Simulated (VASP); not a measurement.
# InAs (sol2): single point with PBEsol

InAs (sol2):

```
In As
1.0
    -0.01902    3.03248    3.05150
     3.03248   -0.01902    3.05150
     3.01345    3.01345    0.00000
In As
1 1
Direct
  0.99892 0.99892 0.00108
  0.25108 0.25108 0.24892
```

This cell differs from its parent crystal: strained cell.

| Property | Result |
| --- | --- |
| Program | VASP 6.6.1 |
| Task | single point |
| Functional | PBEsol |
| Potentials or basis | VASP PAW PBE potentials, release 64 (In_d, As) |
| Cutoff | 500 eV |
| k mesh | 10 × 10 × 10 |
| Occupations | gaussian, width 0.1 eV |
| Spin | no spin polarisation |

The pressure is 0.4 GPa.

Stress tensor (GPa, compression positive):
```
0.43 0.44 0.00
0.44 0.43 0.00
0.00 0.00 0.21
```

Levels at points of the mesh, in eV from the Fermi level:
```
           k point  band 7  band 8  band 9  band 10  band 11  band 12
(0.00, 0.00, 0.00)   -0.42   -0.09   -0.07     0.00     3.73     3.81
(0.50, 0.00, 0.00)   -5.81   -1.05   -0.96     0.84     4.56     4.62
(0.50, 0.50, 0.00)   -5.90   -2.39   -2.26     1.41     1.98     8.89
(0.00, 0.00, 0.50)   -5.77   -1.05   -1.05     0.74     4.52     4.54
(0.50, 0.00, 0.50)   -5.86   -2.36   -2.36     1.40     1.91     8.88
```

It took 98 s on 1 thread of AMD EPYC 7R43 64-Core Processor (Zen 3), with other jobs on the host, peak memory 0.26 GiB.

Caveat: the cell differs from its parent crystal (strained cell); the PAW data sets were made with another functional, which shifts forces and pressure a little; spin-orbit coupling is left out, which moves the levels of the heavy elements.
